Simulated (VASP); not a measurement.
# Ba7Ti8O24 (a cell with a defect) in VASP: single point with PBE+D3(BJ)

Aim: the single point of Ba7Ti8O24 (a cell with a defect) with PBE+D3(BJ).

Program: VASP 6.6.1. These are calculated values, not measurements. Logs are shortened: lines on timing, memory, paths and dates and some standing lists are left out, and cuts for length are marked.

### 1 The cell of the first run

The cell holds a defect, 39 atoms: a = 8.071 Å, b = 8.071 Å, c = 8.071 Å, α = 90.00°, β = 90.00°, γ = 90.00°.

### 2 Single point, PBE+D3(BJ)

INCAR reads:

```
PREC     = Accurate       # precision mode
ENCUT    = 520            # plane-wave cutoff, eV
EDIFF    = 1E-6           # SCF threshold, eV
ISMEAR   = 0              # smearing method
SIGMA    = 0.05           # smearing width, eV
LREAL    = Auto         
LASPH    = T              # aspherical terms in the spheres
NELM     = 120            # most SCF steps
ALGO     = Normal         # electronic algorithm
ISIF     = 2              # what is computed and relaxed
LWAVE    = F              # write WAVECAR
LCHARG   = F              # write CHGCAR
GGA      = PE             # functional
IVDW     = 12             # dispersion correction
NBANDS   = 180            # bands
GGA_COMPAT= F            
KPAR     = 2            
NCORE    = 2
```

KPOINTS reads:

```
Automatic mesh
0
Gamma
  2 2 2
```

POSCAR reads:

```
Ba7Ti8O24
1.0
    8.0708400000      0.0000000000      0.0000000000
    0.0000000000      8.0708400000      0.0000000000
    0.0000000000      0.0000000000      8.0708400000
Ba Ti O
7 8 24
Direct
    0.0011354456     -0.0009902315     -0.0083537773
    0.3546993869      0.0148073806      0.4887392143
   -0.0152174990      0.5064377438     -0.0008565403
    0.0006364889      0.5128597519      0.5008947024
    0.5067851673      0.0070838971     -0.0029477725
    0.5237184729      0.4988560051      0.0007662152
    0.5084849904      0.5002857199      0.4950357088
    0.2494960871      0.2744461543      0.2267216300
    0.2555295360      0.2800339246      0.7519129360
    0.2590016653      0.7484518340      0.2232324021
    0.2653167452      0.7493311725      0.7514341754
    0.7730244931      0.2433405940      0.2741982247
    0.7685574240      0.2498620961      0.7472076017
    0.7629409083      0.7750044605      0.2529833326
    0.7580431529      0.7736445029      0.7269515936
    0.2392672882      0.2569150175      0.0015813720
    0.0010993899      0.2410864297      0.2574221518
    0.2419294646     -0.0204754400      0.2099931358
    0.2396954964      0.2934731701      0.5182387459
   -0.0028218872      0.2494770061      0.7533220830
    0.2490002280     -0.0208503700      0.7765573348
    0.2490883229      0.7266766532      0.0006052654
   -0.0084676440      0.7455879438      0.2491456899
    0.2397884235      0.4991174401      0.2432290815
    0.2506476401      0.7251453380      0.5185394581
   -0.0146282171      0.7431600676      0.7572699992
    0.2456907831      0.5015402362      0.7741715856
    0.7521229513      0.2426877500     -0.0081156360
    0.4762147434      0.2452389095      0.2535114065
    0.7451919503     -0.0005492613      0.2446506188
    0.7473998989      0.2460566682      0.5006250898
    0.4850762746      0.2511645628      0.7543157837
    0.7444270980     -0.0024120166      0.7505737941
    0.7459865392      0.7501984924      0.0128232006
    0.4905895793      0.7426174971      0.2491300782
    0.7503818686      0.4775853567      0.2528662444
    0.7442573512      0.7451990127      0.4991341670
    0.5002668867      0.7408035595      0.7578461474
    0.7482931145      0.4860140952      0.7455876960
```

Potentials or basis: VASP PAW PBE potentials, release 64 (Ba_sv, Ti_sv, O).

Command:

```console
$ cat potpaw_PBE.64/Ba_sv/POTCAR potpaw_PBE.64/Ti_sv/POTCAR potpaw_PBE.64/O/POTCAR > POTCAR
$ mpirun -np 4 vasp_std > vasp.out
```

OUTCAR:

```text
PREC = Accurate
   ENCUT = 520
   EDIFF = 1E-6
   ISMEAR = 0
   LREAL = Auto
   LASPH = T
   NELM = 120
   ISIF = 2
   GGA = PE
   IVDW = 12
 IVDW          = 12

 ion  position               nearest neighbor table
   1  0.001  0.999  0.992-  18 2.63  21 2.65  20 2.79  26 2.80  28 2.81  16 2.83  33 2.84  34 2.88
                            17 2.90  30 2.90  23 2.92  22 2.97  14 3.38  13 3.39  15 3.42  10 3.45
   2  0.355  0.015  0.489-  18 2.44  19 2.44  21 2.49  25 2.50  29 2.83  32 3.06   8 3.10  11 3.10
                             9 3.12  35 3.13  10 3.13  38 3.31   7 4.11   5 4.15   5 4.28   7 4.33
   3  0.985  0.506  0.999-  26 2.73  34 2.76  22 2.78  27 2.78  23 2.79  36 2.80  39 2.80  28 2.84
                            24 2.85  20 2.87  16 2.88  17 2.99   8 3.38  13 3.39  10 3.46   9 3.48
   4  0.001  0.513  0.501-  19 2.62  25 2.65  23 2.77  26 2.78  37 2.79  24 2.84  39 2.85  36 2.86
                            20 2.94  17 2.94  27 2.96  31 2.97  12 3.38  15 3.40   9 3.44  13 3.46
   5  0.507  0.007  0.997-  28 2.75  21 2.75  18 2.75  33 2.76  30 2.77  32 2.78  29 2.84  34 2.84
                            38 2.89  35 2.95  16 2.95  22 3.07  10 3.42  14 3.47  11 3.47  13 3.52
   6  0.524  0.499  0.001-  34 2.71  36 2.74  39 2.75  28 2.77  38 2.77  35 2.82  32 2.84  22 2.88
                            27 2.89  29 2.92  24 3.01  16 3.01   8 3.39   9 3.44  10 3.44  13 3.48
   7  0.508  0.500  0.495-  19 2.74  37 2.74  25 2.77  36 2.77  35 2.79  39 2.80  31 2.82  29 2.85
                            38 2.88  32 2.91  24 2.97  27 3.09   9 3.41  12 3.47  11 3.49   8 3.52
   8  0.249  0.274  0.227-  24 1.82  16 1.82  29 1.86  17 2.04  19 2.36  18 2.38   2 3.10   3 3.38
                             6 3.39   7 3.52   5 3.52   1 3.54   4 3.55
   9  0.256  0.280  0.752-  27 1.80  32 1.87  19 1.89  16 2.03  20 2.10  21 2.44   2 3.12   7 3.41
[... 23 lines left out ...]
  26  0.985  0.743  0.757-  15 1.87  11 2.26   3 2.73   4 2.78   1 2.80
  27  0.246  0.502  0.774-   9 1.80  11 2.01   3 2.78   6 2.89   4 2.96   7 3.09
  28  0.752  0.243  0.992-  13 1.98  12 2.28   5 2.75   6 2.77   1 2.81   3 2.84
  29  0.476  0.245  0.254-   8 1.86  12 2.40   2 2.83   5 2.84   7 2.85   6 2.92
  30  0.745  0.999  0.245-  14 1.82  12 2.00   5 2.77   1 2.90
  31  0.747  0.246  0.501-  12 1.84  13 2.00   7 2.82   4 2.97
  32  0.485  0.251  0.754-   9 1.87  13 2.29   5 2.78   6 2.84   7 2.91   2 3.06
  33  0.744  0.998  0.751-  15 1.82  13 2.05   5 2.76   1 2.84
  34  0.746  0.750  0.013-  14 1.95  15 2.32   6 2.71   3 2.76   5 2.84   1 2.88
  35  0.491  0.743  0.249-  10 1.88  14 2.21   7 2.79   6 2.82   5 2.95   2 3.13
  36  0.750  0.478  0.253-  12 1.91  14 2.40   6 2.74   7 2.77   3 2.80   4 2.86
  37  0.744  0.745  0.499-  15 1.86  14 2.01   7 2.74   4 2.79
  38  0.500  0.741  0.758-  11 1.90  15 2.11   6 2.77   7 2.88   5 2.89   2 3.31
  39  0.748  0.486  0.746-  13 1.91  15 2.33   6 2.75   7 2.80   3 2.80   4 2.85

  LATTYP: Found a simple cubic cell.
 ALAT       =     8.0708400000

  Lattice vectors:

 A1 = (   8.0708400000,   0.0000000000,   0.0000000000)
 A2 = (   0.0000000000,   8.0708400000,   0.0000000000)
 A3 = (   0.0000000000,   0.0000000000,   8.0708400000)

Analysis of symmetry for initial positions (statically):
[... 198 lines left out ...]
   EFERMI_NEDOS =   21; number of points for ismear=-14 and -15
   IALGO  =     38    algorithm
   IMIX   =      4    mixing-type and parameters
     AMIX     =   0.40;   BMIX     =  1.00
     AMIX_MAG =   1.60;   BMIX_MAG =  1.00
  volume/ion in A,a.u.               =      13.48        90.97
  Fermi-wavevector in a.u.,A,eV,Ry     =   1.372809  2.594232 25.641587  1.884603
  Thomas-Fermi vector in A             =   2.498382
   LORBIT       =      0    0 simple, 1 ext, 2 COOP (PROOUT), +10 PAW based schemes
   GGA     = PE    functional components
   LHFCALC =     F    Hartree Fock is set to
   AEXX    =    0.0000 exact exchange contribution
   IVDW    =    12    specifies the selected vdW correction
   LEPSILON=     F    determine dielectric tensor
   LRPA    =     F    only Hartree local field effects (RPA)
 non-spin polarized calculation
 Gauss-broadening in eV      SIGMA  =   0.05
  energy-cutoff  :      520.00
  volume of cell :      525.72
 maximum number of plane-waves:     14328
   NGX = 31   NGY = 31   NGZ = 31

 number of electron     309.9999951 magnetization

 Free energy of the ion-electron system (eV)
  ---------------------------------------------------
  ext. energy  EPLUGINS =         0.00000000
  ---------------------------------------------------
  free energy    TOTEN  =      -307.08156374 eV

  energy without entropy =     -307.06247215  energy(sigma->0) =     -307.07201795

 E-fermi :   2.9112     XC(G=0): -10.7389

 val. band max:        2.9087428731   @ k =   0.0000   0.0000   0.5000
 cond. band min:       2.9399365934   @ k =   0.0000   0.0000   0.0000
 fundamental gap:      0.0311937203
 Fermi energy:         2.9112037927

 k-point     1 :       0.0000    0.0000    0.0000
  band No.  band energies     occupation
      1     -53.3071      2.00000
      2     -53.2834      2.00000
      3     -53.2625      2.00000
      4     -53.2345      2.00000
      5     -53.2024      2.00000
      6     -53.1922      2.00000
[... 1349 lines left out ...]
    166       6.5196      0.00000
    167       6.5370      0.00000
 [bands above 167 left out]

------------------------ aborting loop because EDIFF is reached ----------------------------------------

 Edisp (eV)   -9.33998

 E8    (eV) :    -4.1886

  FORCE on cell =-STRESS in cart. coord.  units (eV):
  Direction    XX          YY          ZZ          XY          YZ          ZX
  --------------------------------------------------------------------------------------
  -------------------------------------------------------------------------------------
  Total       1.87075    17.95636    13.75233     0.96931     0.23206    -0.36524
  in kB       5.70125    54.72334    41.91127     2.95405     0.70723    -1.11309
  external pressure =       34.11 kB  Pullay stress =        0.00 kB

 VOLUME and BASIS-vectors are now :
 -----------------------------------------------------------------------------
  energy-cutoff  :      520.00
  volume of cell :      525.72
      direct lattice vectors                 reciprocal lattice vectors
     8.070840000  0.000000000  0.000000000     0.123902840  0.000000000  0.000000000
     0.000000000  8.070840000  0.000000000     0.000000000  0.123902840  0.000000000
     0.000000000  0.000000000  8.070840000     0.000000000  0.000000000  0.123902840

 POSITION                                       TOTAL-FORCE (eV/Angst)
 -----------------------------------------------------------------------------------
      0.00916      8.06285      8.00342        -0.031135      0.026571      0.034200
      2.86272      0.11951      3.94454         3.223095     -0.185676      0.159735
      7.94802      4.08738      8.06393         0.056878     -0.072391      0.018661
      0.00514      4.13921      4.04264        -0.039381     -0.047052     -0.007499
      4.09018      0.05717      8.04705        -0.130710     -0.045869     -0.005333
      4.22685      4.02619      0.00618        -0.232167      0.004584      0.003026
[... 31 lines left out ...]
      4.03757      5.97891      6.11646        -0.076752      0.123388     -0.101267
      6.03935      3.92254      6.01752        -0.053341      0.052364     -0.015861
 -----------------------------------------------------------------------------------
    total drift:                                0.002370     -0.009950      0.027936

  FREE ENERGIE OF THE ION-ELECTRON SYSTEM (eV)
  ---------------------------------------------------
  free  energy   TOTEN  =      -316.4215426517 eV

  energy  without entropy=     -316.4024510625  energy(sigma->0) =     -316.41199686
```

OSZICAR:

```text
N       E                     dE             d eps       ncg     rms          rms(c)
DAV:   1     0.435138054912E+04    0.43514E+04   -0.15344E+05  2880   0.186E+03
DAV:   2     0.533468672782E+03   -0.38179E+04   -0.36380E+04  2992   0.547E+02
DAV:   3    -0.315320740703E+03   -0.84879E+03   -0.83170E+03  3488   0.233E+02
[... 13 lines left out ...]
DAV:  17    -0.307081514853E+03   -0.10996E-03   -0.26230E-04  3864   0.548E-02    0.243E-02
DAV:  18    -0.307081546438E+03   -0.31585E-04   -0.73995E-05  3748   0.290E-02    0.195E-02
DAV:  19    -0.307081556854E+03   -0.10416E-04   -0.25692E-05  3608   0.181E-02    0.849E-03
DAV:  20    -0.307081563171E+03   -0.63163E-05   -0.10530E-05  3016   0.111E-02    0.614E-03
DAV:  21    -0.307081563740E+03   -0.56904E-06   -0.30376E-06  2232   0.628E-03
   1 F= -.31642154E+03 E0= -.31641200E+03  d E =-.190916E-01
```

stdout:

```text
POSCAR found type information on POSCAR BaTiO
 POSCAR found :  3 types and      39 ions
 scaLAPACK will be used
 LDA part: xc-table for (Slater+PW92), standard interpolation
 POSCAR, INCAR and KPOINTS ok, starting setup
 FFT: planning ... GRIDC
 FFT: planning ... GRID_SOFT
 FFT: planning ... GRID
 WAVECAR not read
 entering main loop
```

Run time: 7.2 min. Hardware: 4 MPI ranks of Intel Xeon Platinum 8488C (Sapphire Rapids), shared host; peak memory 0.48 GiB.

What came out:

```yaml
Free_energy: -316.4215 eV
Pressure: 3.4 GPa
Largest_force: 3.232 eV/Å
Band_gap_on_the_k_mesh: zero (bands 155 and 156 overlap by 0.25 eV)
Dispersion_energy_per_atom: -0.239 eV
```

Forces in eV/Å, atoms in the order of the input:
```
Ba  -0.031  0.027  0.034
Ba   3.223 -0.186  0.160
Ba   0.057 -0.072  0.019
Ba  -0.039 -0.047 -0.007
Ba  -0.131 -0.046 -0.005
Ba  -0.232  0.005  0.003
Ba  -0.134  0.037  0.020
Ti  -0.163 -0.130  0.133
Ti  -0.256 -0.147 -0.072
Ti  -0.254  0.139  0.146
Ti  -0.368  0.045 -0.071
Ti  -0.122 -0.031 -0.096
Ti  -0.076 -0.028 -0.029
Ti  -0.078 -0.104  0.048
Ti  -0.057 -0.097  0.047
O   -0.006 -0.033  0.019
O   -0.081  0.106 -0.106
O   -0.235  0.166  0.272
O   -0.225 -0.336 -0.154
O   -0.078  0.063  0.019
O   -0.175  0.093 -0.034
O   -0.035  0.066 -0.017
O   -0.008 -0.022 -0.048
O   -0.009 -0.042  0.034
O   -0.169  0.017 -0.053
O    0.071  0.005 -0.001
O   -0.013  0.021 -0.083
O   -0.049  0.003 -0.006
O    0.103  0.021 -0.035
O   -0.067  0.034  0.076
O   -0.076 -0.051  0.086
O    0.045 -0.069 -0.101
O   -0.060  0.071 -0.068
O   -0.043  0.029 -0.061
O    0.006  0.111  0.072
O   -0.045  0.123  0.018
O   -0.058  0.083 -0.041
O   -0.077  0.123 -0.101
O   -0.053  0.052 -0.016
```

Caveat: the k points lie up to 0.39 Å⁻¹ apart; spin-orbit coupling is left out, which moves the levels of the heavy elements; semilocal functionals often make such compounds metallic where correlation or magnetic order opens a gap, which also shifts bond lengths.

The gap in the log of VASP goes by the Fermi energy; the results here count the filled bands.